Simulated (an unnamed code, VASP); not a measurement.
# CdO: VASP beside the unnamed code

```
Cd O
1.0
     0.00000    2.36099    2.36099
     2.36099    0.00000    2.36099
     2.36099    2.36099    0.00000
Cd O
1 1
Cartesian
  0.0000 0.0000 0.0000
  2.3610 2.3610 2.3610
```

Alike in both runs: task single point; functional LDA; k mesh 6 × 6 × 6; occupations gaussian, width 0.1 eV; no spin polarisation.

```csv
,VASP,unnamed code
version,VASP 6.6.1,unnamed code
potentials or method,"VASP PAW LDA potentials, release 64 (Cd_sv_GW, O)","scalar-relativistic, plane waves, PAW"
plane-wave cutoff (eV),700,420
valence electrons in the cell,26,26
```

VASP gave:

| Property | Result |
| --- | --- |
| gap on the k mesh at the Fermi level (eV) | none |
| pressure (GPa) | -7.8 |

Task: Which values does the unnamed code return?

Result: gap on the k mesh at the Fermi level (eV): none; pressure (GPa): -8.0.

LDA's correlation is that of Perdew and Zunger in VASP and of Perdew and Wang (1992) in the unnamed code. A gap of «none» marks a metal or a gap that the smearing closes.

The k mesh is coarse, so the values compare programs but aren't converged.

How long it took:

- unnamed code: 2.2 s of wall time on 1 thread (processor not recorded), started by `dft run input.yaml --threads 1 --pin off --max-ram 1331MiB --backend cpu --events-out ev --progress --plain --runs-dir out`.

Each run was timed once on a shared host, so it is rough. A run may also have computed things that aren't shown. The unnamed code was a development build. These times show the scale of the cost.
